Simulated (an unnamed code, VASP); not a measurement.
WC in VASP and in the unnamed code

```xyz
2
Lattice="0.0000 2.3239 2.3239 2.3239 0.0000 2.3239 2.3239 2.3239 0.0000" Properties=species:S:1:pos:R:3 pbc="T T T"
W     0.0000    0.0000    0.0000
C     2.3239    2.3239    2.3239
```

Change from the starting cell: species swapped into the AgCl type (Fm-3m, No. 225).

Alike in both runs: task relaxation of cell and atoms; functional PBE; k mesh 7 × 7 × 7; occupations gaussian, width 0.2 eV; no spin polarisation.

|  | VASP | unnamed code |
| --- | --- | --- |
| version | VASP 6.6.1 | unnamed code |
| potentials or method | VASP PAW PBE potentials, release 64 (W_sv, C), cutoff 600 eV | scalar-relativistic, plane waves, PAW |
| valence electrons in the cell | 18 | 18 |

|  | VASP | unnamed code | unnamed code less VASP |
| --- | --- | --- | --- |
| gap on the k mesh at the Fermi level, each at its own relaxed structure (eV) | none | none | - |
| relaxed volume (Å³/atom) | 10.52 | 10.51 | -0.015 |
| relaxed cell length with the largest relative difference (Å) | 3.099 | 3.097 | -0.0015 |

A gap of «none» marks a metal or a gap that the smearing closes.

Spin-orbit coupling is off throughout. Noted on VASP's run: the volume moved by over 15 %; too few bands were computed for a metal, which touches its energy and stress.

How long it took:

- unnamed code: 3.4 s of wall time on 1 thread of an Arm Neoverse V2, started by `dft run input.yaml --threads 1 --pin off --max-ram 2560MiB --backend cpu --events-out ev --progress --plain --runs-dir out`.

Each run was timed once on a host shared with other jobs, which can slow it. The unnamed code's time covers its whole relaxation, of 5 steps. The unnamed code was a development build. These times show the scale of the cost.
